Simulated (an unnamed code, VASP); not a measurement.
**One calculation of BaZnPF, two programs**

POSCAR

```
BaZnPF
1.0
    4.2029250000      0.0000000000      0.0000000000
    0.0000000000      4.2029250000      0.0000000000
    0.0000000000      0.0000000000      9.5634310000
Ba Zn P F
2 2 2 2
Direct
    0.2500000000      0.2500000000      0.3317700000
    0.7500000000      0.7500000000      0.6682300000
    0.2500000000      0.7500000000      0.0000000000
    0.7500000000      0.2500000000      0.0000000000
    0.7500000000      0.7500000000      0.1491000000
    0.2500000000      0.2500000000      0.8509000000
    0.2500000000      0.7500000000      0.5000000000
    0.7500000000      0.2500000000      0.5000000000
```

File INCAR.step1:

```
SYSTEM = BaZnPF
ALGO     = Normal         ! electronic algorithm
EDIFF    = 1E-5           ! SCF threshold, eV
ENCUT    = 520            ! plane-wave cutoff, eV
GGA      = PE             ! functional
GGA_COMPAT= .FALSE.      
ISIF     = 2              ! what is computed and relaxed
ISMEAR   = 0              ! smearing method
LASPH    = .TRUE.         ! aspherical terms in the spheres
LCHARG   = .FALSE.        ! write CHGCAR
LREAL    = .FALSE.        ! projectors in reciprocal space
LWAVE    = .TRUE.         ! write WAVECAR
NBANDS   = 44             ! bands
NELM     = 120            ! most SCF steps
PREC     = Accurate       ! precision mode
SIGMA    = 0.0204         ! smearing width, eV
```

File INCAR.step2:

```
SYSTEM = BaZnPF
ALGO     = Normal         ! electronic algorithm
EDIFF    = 1E-6           ! SCF threshold, eV
ENCUT    = 520            ! plane-wave cutoff, eV
GGA      = PE             ! functional
GGA_COMPAT= .FALSE.      
HFSCREEN = 0.2079         ! screening, 1/A
ISIF     = 2              ! what is computed and relaxed
ISMEAR   = 0              ! smearing method
ISTART   = 1            
LASPH    = .TRUE.         ! aspherical terms in the spheres
LCHARG   = .FALSE.        ! write CHGCAR
LHFCALC  = .TRUE.         ! exact exchange
LREAL    = .FALSE.        ! projectors in reciprocal space
LWAVE    = .FALSE.        ! write WAVECAR
NBANDS   = 44             ! bands
NELM     = 120            ! most SCF steps
PREC     = Accurate       ! precision mode
PRECFOCK = Normal       
SIGMA    = 0.0204         ! smearing width, eV
```

Contents of KPOINTS:

```
k-points
0
G
  3 3 1
  0 0 0
```

Input for the unnamed code:

```yaml
crystal:
  lattice:
    - [4.202925, 0.0, 0.0]
    - [0.0, 4.202925, 0.0]
    - [0.0, 0.0, 9.563431]
  atoms:
    - { symbol: Ba, position: [0.25, 0.25, 0.33177] }
    - { symbol: Ba, position: [0.75, 0.75, 0.66823] }
    - { symbol: Zn, position: [0.25, 0.75, 0.0] }
    - { symbol: Zn, position: [0.75, 0.25, 0.0] }
    - { symbol: P, position: [0.75, 0.75, 0.1491] }
    - { symbol: P, position: [0.25, 0.25, 0.8509] }
    - { symbol: F, position: [0.25, 0.75, 0.5] }
    - { symbol: F, position: [0.75, 0.25, 0.5] }
  symmetry: { tolerance: 0.0003 }
kpoints:
  mp_grid: { grid: [3, 3, 1], shift: [0, 0, 0] }
magnetization:
  spin_polarized: false
scf:
  occupations: { method: gaussian, width: 0.0204 }
hamiltonian:
  pseudopotentials: { kind: paw }
  xc: hse06
basis:
  ecutwfc: 420
  fft_grid_basis: typed
output:
  forces: true
  stress: true
  eigenvalues: true
  bader: true
  populations: true
  elf: true
  write_potential: true
  volumetric_format: npy
  dos:
    e_range: [-12, 8]
    de: 0.05
    projected: { site_lists: { Ba: [Ba], F: [F], P: [P], Zn: [Zn] } }
    method: { smearing: { sigma: 0.1, scheme: gaussian } }
```

Alike in both runs: task single point; functional HSE06; k mesh 3 × 3 × 1; occupations gaussian, width 0.0204 eV; no spin polarisation.

```csv
,VASP,unnamed code
version,VASP 6.6.1,unnamed code
potentials or method,"VASP PAW PBE potentials, release 64 (Ba_sv, Zn, P, F)",PAW plane waves
plane-wave cutoff (eV),520,420
valence electrons in the cell,68,68
```

```csv
,VASP,unnamed code,unnamed code less VASP
gap on the k mesh at the Fermi level (eV),1.26,1.26,-0.001
pressure (GPa),-1.2,-1.8,-0.52
"traceless stress, the component that is largest in VASP (GPa)",-0.18,-0.13,+0.051
rms of the force components (eV/Å),0.055,0.061,+0.0059
```

Atom by atom the forces differ by 0.036 eV/Å (rms over components). With one functional, cell and mesh, what is left measures potentials, basis and numerics. The unnamed code's warnings: stress exchange threshold loose, stress scf threshold loose.

The k mesh is coarse, so the values compare programs but aren't converged. Spin-orbit coupling is off throughout.
